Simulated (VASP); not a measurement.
A run of VASP 6.6.1 is set up as follows.

File INCAR:

```
SYSTEM = CoMo
ALGO = Normal ; EDIFF = 1E-6
ENCUT = 690 ; GGA_COMPAT = .False.
ISIF = 2 ; ISMEAR = -1
LASPH = .True. ; LCHARG = .False.
LREAL = .False. ; LWAVE = .False.
NBANDS = 22 ; NELM = 120
PREC = Accurate ; SIGMA = 0.05
```

Contents of KPOINTS:

```
k-points
0
Gamma
  14 14 8
  0 0 0
```

File POSCAR:

```
CoMo
1.0
    2.6949279053      0.0000000000      0.0000000000
   -1.3474639526      2.3338760273      0.0000000000
    0.0000000000      0.0000000000      4.1836180000
Co Mo
1 1
Direct
    0.6666666667      0.3333333333      0.5000000000
    0.3333333333      0.6666666667      0.0000000000
```

Potentials or basis: VASP PAW LDA potentials, release 64 (Co_sv, Mo_sv).

Command:

```console
$ cat potpaw_LDA.64/Co_sv/POTCAR potpaw_LDA.64/Mo_sv/POTCAR > POTCAR
$ mpirun -np 1 vasp_std > vasp.out
```

Predict the pressure.

-12.8 GPa.

What does it give for the band gap on the k mesh?

Zero (an odd number of electrons rules out a gap without spin polarisation).

Stress tensor (GPa, compression positive):
```
-12.68   0.00   0.00
  0.00 -12.68   0.00
  0.00   0.00 -13.12
```

Caveat: the cell stands under tension; the run has no spin polarisation. Spin polarisation is off, so any magnetic state and its effect on volume and gap are missing.

The LDA single point behind this (2 atoms in its input) needed 93 s on one MPI rank of Intel Xeon Platinum 8259CL (Skylake/Cascade Lake). The host was shared, so the time is rough.
